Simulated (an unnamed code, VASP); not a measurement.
Two plane-wave programs on Bi

```xyz
2
Lattice="2.2629 1.3065 3.8800 -2.2629 1.3065 3.8800 0.0000 -2.6130 3.8800" Properties=species:S:1:pos:R:3 pbc="T T T"
Bi    0.0000    0.0000    2.7559
Bi    0.0000    0.0000    8.8841
```

Alike in both runs: functional PBEsol; k mesh 12 × 12 × 12; occupations gaussian, width 0.1 eV; no spin polarisation.

The unnamed code relaxed the structure, and its values are those at the end. VASP's run is a single point on that final structure, the one shown.

```csv
,VASP,unnamed code
version,VASP 6.6.1,unnamed code
potentials or method,"VASP PAW PBE potentials, release 64 (Bi_d)","scalar-relativistic, plane waves, PAW"
plane-wave cutoff (eV),520,420
valence electrons in the cell,30,30
```

|  | VASP | unnamed code | unnamed code less VASP |
| --- | --- | --- | --- |
| gap on the k mesh at the Fermi level (eV) | none | none | - |
| pressure (GPa) | 0.0 | 0.0 | +0.04 |

VASP's potentials were made for PBE, not for PBEsol. A gap of «none» marks a metal or a gap that the smearing closes. With one functional, cell and mesh, what is left measures potentials, basis and numerics.

Spin-orbit coupling is off throughout.

Run times:

|  | unnamed code | VASP |
| --- | --- | --- |
| wall time | 68 s | not given |
| run on | 1 thread | 1 core |
| processor | Arm Neoverse V1 | Intel Xeon 6975P-C (Granite Rapids) |
| launch command | `dft run input.yaml --threads 1 --pin off --max-ram 2560MiB --backend cpu --events-out ev --progress --plain --runs-dir out` | `mpirun -np 1 vasp_std > vasp.out` |

Each run was timed once on a shared host, so it is rough. The unnamed code's time covers its whole relaxation, of 5 steps. The unnamed code was a development build.
